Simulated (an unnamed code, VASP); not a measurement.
**Si2W: VASP beside the unnamed code**

```xyz
3
Lattice="-1.6060 1.6060 3.9794 1.6060 -1.6060 3.9794 1.6060 1.6060 -3.9794" Properties=species:S:1:pos:R:3 pbc="T T T"
Si    0.0000    0.0000    2.6503
Si    0.0000    0.0000    5.3085
W     0.0000    0.0000    0.0000
```

Change from the starting cell: zz strain of +1 %.

Alike in both runs: task single point; functional PBEsol; k mesh 18 × 18 × 18; occupations fermi-dirac, width 0.03 eV; no spin polarisation.

```csv
,VASP,unnamed code
version,VASP 6.6.1,unnamed code
potentials or method,"VASP PAW PBE potentials, release 64 (Si, W_sv), cutoff 520 eV","all-electron LAPW, scalar-relativistic"
```

The unnamed code gave:

* pressure (GPa): -5.8
* traceless stress, the component that is largest in VASP (GPa): -4.53
* rms of the force components (eV/Å): 0.141

**Question.** Estimate VASP's values.

**Answer.** Pressure (GPa): -5.6; traceless stress, the component that is largest in VASP (GPa): -4.55; rms of the force components (eV/Å): 0.138.

VASP's potentials were made for PBE, not for PBEsol. Atom by atom the forces differ by 0.003 eV/Å (rms over components). The unnamed code ran all-electron here, and VASP with PAW potentials.

Spin-orbit coupling is off throughout.

Cost of the runs:

- unnamed code: 244 s of wall time on 1 thread of an Arm Neoverse V1, started by `dft run input.yaml --threads 1 --pin off --max-ram 4096MiB --backend cpu --events-out ev --progress --plain --runs-dir out`.

Each run was timed once on a host shared with other jobs, which can slow it. A run may also have computed things that aren't shown. The unnamed code was a development build. These times show the scale of the cost.
